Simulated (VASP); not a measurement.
# H2Pt9Se18S in VASP: a series of runs

The runs below take H2Pt9Se18S through single point, with PBEsol.

Everything below comes from runs of VASP 6.6.1. Logs are shortened: lines on timing, memory, paths and dates and some standing lists are left out, and cuts for length are marked.

### Step 1. The cell of the first run

The cell holds a slab with vacuum, 30 atoms: a = 11.250 Å, b = 11.250 Å, c = 13.900 Å, α = 90.00°, β = 90.00°, γ = 120.00°.

### Step 2. Single point, PBEsol

INCAR

```
SYSTEM = H2Pt9Se18S
  ALGO = Normal
  EDIFF = 1E-6
  ENCUT = 400
  GGA = PS
  GGA_COMPAT = .FALSE.
  ISIF = 2
  ISMEAR = -1
  LASPH = .TRUE.
  LCHARG = .TRUE.
  LELF = .TRUE.
  LREAL = .FALSE.
  LVHAR = .TRUE.
  LWAVE = .FALSE.
  NBANDS = 124
  NELECT = 194.0
  NELM = 120
  NELMDL = -8
  PREC = Accurate
  SIGMA = 0.05
```

KPOINTS

```
k-points
0
G
  1 1 1
  0 0 0
```

POSCAR

```
H2Pt9Se18S
1.0
   11.2500000000      0.0000000000      0.0000000000
   -5.6250000000      9.7427860000      0.0000000000
    0.0000000000      0.0000000000     13.9000000000
Pt Se S H
9 18 1 2
Direct
    0.0208749826      0.0215544096      0.1568992806
   -0.0060691933      0.3378705023      0.1733237410
    0.0056376600      0.6692130978      0.1913309353
    0.3391302640      0.0000205280      0.1626618705
    0.3529335534      0.3360537735      0.1592805755
    0.3330847119      0.6587027571      0.1520719424
    0.6599214721     -0.0135792780      0.1557697842
    0.6644164570      0.3263440252      0.1913309353
    0.6793508091      0.6821149515      0.1692949640
    0.2431409069      0.1350640361      0.2421438849
    0.1185089407      0.2408756592      0.0707841727
    0.2169818798      0.4408082041      0.2495395683
    0.1161367460      0.5563090475      0.0697410072
    0.2322123243      0.7624513153      0.2541366906
    0.1203561084      0.8868099946      0.0817122302
    0.5436695050      0.0982367877      0.2589640288
    0.4819641128      0.2393771145      0.0751942446
    0.5400562507      0.4376058347      0.2664172662
    0.4707609357      0.5579307603      0.0675683453
    0.5488395622      0.7787813465      0.2443525180
    0.4328540096      0.8742057970      0.0647985612
    0.8751796165      0.1020036774      0.2554316547
    0.7751929744      0.2185103932      0.0948273381
    0.8818877320      0.4515443529      0.2844388489
    0.8017657239      0.5708736700      0.0935395683
    0.9012597076      0.8230705262      0.2742661871
    0.8040053816      0.8823040966      0.0593093525
    0.3996305727      0.8681500343      0.4927553957
    0.5113864614      0.9790218116      0.5230863309
    0.4260928743      0.8193857486      0.5945539568
```

Potentials or basis: VASP PAW PBE potentials, release 64 (Pt, Se, S, H).

Command:

```
> cat potpaw_PBE.64/Pt/POTCAR potpaw_PBE.64/Se/POTCAR potpaw_PBE.64/S/POTCAR potpaw_PBE.64/H/POTCAR > POTCAR
> mpirun -np 1 vasp_gam > vasp.out
```

OUTCAR:

```text
SYSTEM = H2Pt9Se18S
   EDIFF = 1E-6
   ENCUT = 400
   GGA = PS
   ISIF = 2
   ISMEAR = -1
   LASPH = .TRUE.
   LREAL = .FALSE.
   NELECT = 194.0
   NELM = 120
   NELMDL = -8
   PREC = Accurate

 ion  position               nearest neighbor table
   1  0.021  0.022  0.157-  11 2.45  10 2.47  15 2.52  27 2.53  26 2.54  22 2.62
   2  0.994  0.338  0.173-  23 2.40  12 2.42  22 2.57  13 2.57  11 2.59  24 2.69
   3  0.006  0.669  0.191-  14 2.38  25 2.41  24 2.49  15 2.61  13 2.76  26 2.78
   4  0.339  0.000  0.163-  16 2.40  15 2.41  10 2.52  21 2.54  17 2.64  14 2.64
   5  0.353  0.336  0.159-  10 2.27  18 2.36  17 2.50  19 2.51  11 2.61  12 2.67
   6  0.333  0.659  0.152-  13 2.40  21 2.43  14 2.45  20 2.47  12 2.52  19 2.61
   7  0.660  0.986  0.156-  20 2.37  23 2.41  22 2.52  21 2.55  16 2.64  27 2.77
   8  0.664  0.326  0.191-  17 2.40  16 2.41  24 2.49  23 2.52  18 2.52  25 2.75
   9  0.679  0.682  0.169-  20 2.45  19 2.49  27 2.49  25 2.51  26 2.63  18 2.74
  10  0.243  0.135  0.242-   5 2.27   1 2.47   4 2.52
  11  0.119  0.241  0.071-   1 2.45   2 2.59   5 2.61
  12  0.217  0.441  0.250-   2 2.42   6 2.52   5 2.67
  13  0.116  0.556  0.070-   6 2.40   2 2.57   3 2.76
  14  0.232  0.762  0.254-   3 2.38   6 2.45   4 2.64
  15  0.120  0.887  0.082-   4 2.41   1 2.52   3 2.61
[... 10 lines left out ...]
  26  0.901  0.823  0.274-   1 2.54   9 2.63   3 2.78
  27  0.804  0.882  0.059-   9 2.49   1 2.53   7 2.77
  28  0.400  0.868  0.493-  29 1.32  30 1.60
  29  0.511  0.979  0.523-  28 1.32
  30  0.426  0.819  0.595-  28 1.60

  LATTYP: Found a hexagonal cell.
 ALAT       =    11.2500000000
 C/A-ratio  =     1.2355555556

  Lattice vectors:

 A1 = (  11.2500000000,   0.0000000000,   0.0000000000)
 A2 = (  -5.6250000000,   9.7427860000,   0.0000000000)
 A3 = (   0.0000000000,   0.0000000000,  13.9000000000)

Analysis of symmetry for initial positions (statically):
=====================================================================
 Subroutine PRICEL returns:
 Original cell was already a primitive cell.

 Routine SETGRP: Setting up the symmetry group for a
 hexagonal supercell.

 Subroutine GETGRP returns: Found  1 space group operations
 (whereof  1 operations were pure point group operations)
 out of a pool of 24 trial point group operations.

The static configuration has the point symmetry C_1 .

Analysis of symmetry for dynamics (positions and initial velocities):
=====================================================================
 Subroutine PRICEL returns:
 Original cell was already a primitive cell.

 Routine SETGRP: Setting up the symmetry group for a
 hexagonal supercell.

 Subroutine GETGRP returns: Found  1 space group operations
 (whereof  1 operations were pure point group operations)
 out of a pool of 24 trial point group operations.

The dynamic configuration has the point symmetry C_1 .

 Subroutine INISYM returns: Found  1 space group operations
 (whereof  1 operations are pure point group operations),
 and found     1 'primitive' translations

----------------------------------------------------------------------------------------

                                     Primitive cell

  volume of cell :    1523.5282

  direct lattice vectors                    reciprocal lattice vectors
    11.250000000  0.000000000  0.000000000     0.088888889  0.051320023  0.000000000
    -5.625000000  9.742786000  0.000000000     0.000000000  0.102640046  0.000000000
     0.000000000  0.000000000 13.900000000     0.000000000  0.000000000  0.071942446

  length of vectors
    11.250000000 11.250000180 13.900000000     0.102640047  0.102640046  0.071942446

  position of ions in fractional coordinates (direct lattice)
     0.020874983  0.021554410  0.156899281
     0.993930807  0.337870502  0.173323741
     0.005637660  0.669213098  0.191330935
     0.339130264  0.000020528  0.162661871
     0.352933553  0.336053773  0.159280575
     0.333084712  0.658702757  0.152071942
[... 22 lines left out ...]
     0.511386461  0.979021812  0.523086331
     0.426092874  0.819385749  0.594553957

  ion indices of the primitive-cell ions
   primitive index   ion index
                 1           1
                 2           2
                 3           3
                 4           4
                 5           5
                 6           6
[... 22 lines left out ...]
                29          29
                30          30

----------------------------------------------------------------------------------------

 KPOINTS: k-points

Automatic generation of k-mesh.
 Grid dimensions read from file:
 generate k-points for:    1    1    1

 Generating k-lattice:

  Cartesian coordinates                     Fractional coordinates (reciprocal lattice)
     0.088888889  0.051320023  0.000000000     1.000000000  0.000000000  0.000000000
     0.000000000  0.102640046  0.000000000     0.000000000  1.000000000  0.000000000
     0.000000000  0.000000000  0.071942446     0.000000000  0.000000000  1.000000000

  Length of vectors
     0.102640047  0.102640046  0.071942446

  Shift w.r.t. Gamma in fractional coordinates (k-lattice)
     0.000000000  0.000000000  0.000000000

 Subroutine IBZKPT returns following result:
 ===========================================

 Found      1 irreducible k-points:

 Following reciprocal coordinates:
            Coordinates               Weight
  0.000000  0.000000  0.000000      1.000000
   k-points           NKPTS =      1   k-points in BZ     NKDIM =      1   number of bands    NBANDS=    124
   number of dos      NEDOS =    301   number of ions     NIONS =     30
   total plane-waves  NPLWV = 614400
   dimension x,y,z NGX =    80 NGY =   80 NGZ =   96
   dimension x,y,z NGXF=   160 NGYF=  160 NGZF=  192
   ions per type =               9  18   1   2
   NGX,Y,Z   is equivalent  to a cutoff of  11.82, 11.82, 11.48 a.u.
   NGXF,Y,Z  is equivalent  to a cutoff of  23.64, 23.64, 22.96 a.u.
 SYSTEM =  H2Pt9Se18S
   PREC   = accura    normal or accurate (medium, high low for compatibility)
   ISTART =      0    job   : 0-new  1-cont  2-samecut
   ICHARG =      2    charge: 1-file 2-atom 10-const
   ISPIN  =      1    spin polarized calculation?
   LNONCOLLINEAR =      F non collinear calculations
   LSORBIT =      F    spin-orbit coupling
   LASPH  =      T    aspherical Exc in radial PAW
   ENCUT  =  400.0 eV  29.40 Ry    5.42 a.u.  18.35 18.35 22.67*2*pi/ulx,y,z
   NELM   =    120;   NELMIN=  2; NELMDL= -8     # of ELM steps
   EDIFF  = 0.1E-05   stopping-criterion for ELM
   LREAL  =      F    real-space projection
   EDIFFG = 0.1E-04   stopping-criterion for IOM
   NSW    =      0    number of steps for IOM
   IBRION =     -1    ionic relax: 0-MD 1-quasi-New 2-CG
   NFREE  =      0    steps in history (QN), initial steepest desc. (CG)
   ISIF   =      2    stress and relaxation
   ISYM   =      2    0-nonsym 1-usesym 2-fastsym
   POTIM  = 0.5000    time-step for ionic-motion
   TEBEG  =    0.0;   TEEND  =   0.0 temperature during run
   PSTRESS=    0.0 pullay stress
   NELECT =     194.0000    total number of electrons
   NUPDOWN=      -1.0000    fix difference up-down
   EMIN   =  10.00;   EMAX   =-10.00  energy-range for DOS
   EFERMI =   0.00;   METHOD = LEGACY
   ISMEAR =    -1;   SIGMA  =   0.05  broadening in eV -4-tet -1-fermi 0-gaus
   EFERMI_NEDOS =   21; number of points for ismear=-14 and -15
   IALGO  =     38    algorithm
   IMIX   =      4    mixing-type and parameters
     AMIX     =   0.40;   BMIX     =  1.00
     AMIX_MAG =   1.60;   BMIX_MAG =  1.00
  volume/ion in A,a.u.               =      50.78       342.71
  Fermi-wavevector in a.u.,A,eV,Ry     =   0.823617  1.556410  9.229441  0.678345
  Thomas-Fermi vector in A             =   1.935158
   LORBIT       =      0    0 simple, 1 ext, 2 COOP (PROOUT), +10 PAW based schemes
   GGA     = PS    functional components
   LHFCALC =     F    Hartree Fock is set to
   AEXX    =    0.0000 exact exchange contribution
   IVDW    =     0    specifies the selected vdW correction
   LEPSILON=     F    determine dielectric tensor
   LRPA    =     F    only Hartree local field effects (RPA)
 non-spin polarized calculation
  energy-cutoff  :      400.00
  volume of cell :     1523.53
 maximum number of plane-waves:     13841
 NGX is ok and might be reduce to    80
   NGX = 37   NGY = 37   NGZ = 45

 number of electron     194.0000000 magnetization

 Free energy of the ion-electron system (eV)
  ---------------------------------------------------
  ext. energy  EPLUGINS =         0.00000000
  ---------------------------------------------------
  free energy    TOTEN  =       -98.29428335 eV

  energy without entropy =      -98.01506571  energy(sigma->0) =      -98.15467453

 E-fermi :  -7.2902     XC(G=0):  -4.5319

 val. band max:       -7.3140926071   @ k =   0.0000   0.0000   0.0000
 cond. band min:      -7.2501826234   @ k =   0.0000   0.0000   0.0000
 fundamental gap:      0.0639099837
 Fermi energy:        -7.2901983574

 k-point     1 :       0.0000    0.0000    0.0000
  band No.  band energies     occupation
      1     -21.5210      2.00000
      2     -20.7814      2.00000
      3     -20.7134      2.00000
      4     -20.5325      2.00000
      5     -20.4257      2.00000
      6     -20.3697      2.00000
[... 101 lines left out ...]
    108      -5.3035      0.00000
    109      -5.2011      0.00000
 [bands above 109 left out]

------------------------ aborting loop because EDIFF is reached ----------------------------------------

  FORCE on cell =-STRESS in cart. coord.  units (eV):
  Direction    XX          YY          ZZ          XY          YZ          ZX
  --------------------------------------------------------------------------------------
  -------------------------------------------------------------------------------------
  Total      -47.9796037    -41.9012089   -105.4778603     11.7210446     -0.3716428      9.9368725
  in kB      -50.4564572    -44.0642770   -110.9229491     12.3261207     -0.3908281     10.4498442
  external PRESSURE =     -68.4812278 kB  Pullay stress =       0.0000000 kB

 VOLUME and BASIS-vectors are now :
 -----------------------------------------------------------------------------
  energy-cutoff  :      400.00
  volume of cell :     1523.53
      direct lattice vectors                 reciprocal lattice vectors
    11.250000000  0.000000000  0.000000000     0.088888889  0.051320023  0.000000000
    -5.625000000  9.742786000  0.000000000     0.000000000  0.102640046  0.000000000
     0.000000000  0.000000000 13.900000000     0.000000000  0.000000000  0.071942446

 POSITION                                       TOTAL-FORCE (eV/Angst)
 -----------------------------------------------------------------------------------
      0.11360      0.21000      2.18090        -0.990888     -0.504535      0.145222
      9.28120      3.29180      2.40920        -0.203040      0.274411     -0.090657
     -3.70090      6.52000      2.65950        -0.405968     -0.094713      0.073060
      3.81510      0.00020      2.26100         0.419329      0.088844     -0.380169
      2.08020      3.27410      2.21400        -0.585033      1.556504     -1.355573
      0.04200      6.41760      2.11380         0.606489     -0.745181     -0.787327
[... 22 lines left out ...]
      0.24610      9.53840      7.27090         0.929031      2.359795      0.489907
      0.18450      7.98310      8.26430        -0.681895     -0.309503     -1.029592
 -----------------------------------------------------------------------------------
    total drift:                               -0.000943      0.000510      0.000164

  FREE ENERGIE OF THE ION-ELECTRON SYSTEM (eV)
  ---------------------------------------------------
  free  energy   TOTEN  =       -98.2942833515 eV

  energy  without entropy=      -98.0150657060  energy(sigma->0) =      -98.15467453
```

Run time: 6.4 min. Hardware: 1 thread of AMD EPYC 9R45 (Zen 5), shared host; peak memory 1.1 GiB.

Results:

| Property | Result |
| --- | --- |
| Free energy | -98.2943 eV |
| Largest force | 3.906 eV/Å |

Forces on the atoms (eV/Å):
```
Pt  -0.991 -0.505  0.145
Pt  -0.203  0.274 -0.091
Pt  -0.406 -0.095  0.073
Pt   0.419  0.089 -0.380
Pt  -0.585  1.557 -1.356
Pt   0.606 -0.745 -0.787
Pt   0.098  0.353 -0.745
Pt   0.191  1.171  0.669
Pt   0.754 -0.025  0.024
Se  -0.192 -2.371  1.480
Se   0.200  0.079 -0.477
Se   0.595  0.019  0.511
Se  -1.034 -0.609 -0.055
Se  -0.230  1.058  0.475
Se  -0.612 -0.084 -0.620
Se   0.849 -0.139  0.829
Se  -1.156 -0.955 -1.282
Se   1.264  1.227  0.795
Se  -0.703  0.290 -0.501
Se   0.370 -0.589  0.859
Se   0.658  0.827 -0.858
Se   0.563  0.175  0.067
Se  -0.142  0.285 -1.130
Se   0.537 -0.021  0.046
Se  -0.530 -0.728 -0.222
Se   0.285 -0.930 -0.059
Se  -0.624  0.397 -0.185
S   -0.230 -2.056  3.313
H    0.929  2.360  0.490
H   -0.682 -0.310 -1.030
```

Caveat: the k points lie up to 0.64 Å⁻¹ apart; the cell carries a net charge on a neutralising background, which shifts energy and pressure; the cell is charged against a uniform background, so pressure and absolute levels hang on convention; the PAW data sets were made with another functional, which shifts forces and pressure a little; spin-orbit coupling is left out, which moves the levels of the heavy elements.

(Part 1 of 2 ends here.)
